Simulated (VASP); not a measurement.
A run of VASP 6.6.1:

Contents of INCAR:

```
SYSTEM = TaAs
PREC = Accurate ; ENCUT = 520
EDIFF = 1E-6 ; ISMEAR = 0
SIGMA = 0.1 ; LREAL = .False.
LASPH = .True. ; NELM = 60
ALGO = Normal ; ISIF = 2
LWAVE = .False. ; LCHARG = .True.
GGA = PE ; LELF = .True.
LVHAR = .True. ; NBANDS = 24
```

Contents of KPOINTS:

```
Automatic mesh
0
Gamma
  12 12 8
  0 0 0
```

File POSCAR:

```
TaAs
1.0
    4.1820551621      0.0000000000      0.0000000000
    0.0000000000      4.1820551621      0.0000000000
    0.0000000000      0.0000000000      6.0431262967
Ta As
2 2
Direct
    0.0000000000      0.0000000000      0.0000000000
    0.5000000000      0.5000000000      0.0000000000
    0.5000000000      0.0000000000      0.7445882959
    0.0000000000      0.5000000000      0.2554117041
```

Potentials or basis: VASP PAW PBE potentials, release 64 (Ta_pv, As).

The run is started by

```sh
$ cat potpaw_PBE.64/Ta_pv/POTCAR potpaw_PBE.64/As/POTCAR > POTCAR
$ mpirun -np 1 vasp_std > vasp.out
```

Hardware: 1 thread of AMD EPYC 7R13 Processor (Zen 3), with other jobs on the host.

Estimate the wall time of this run.

Wall time 5 min on 1 thread of AMD EPYC 7R13 Processor (Zen 3), with other jobs on the host, peak memory 0.41 GiB. Counts: scf iterations 14, k points 140.
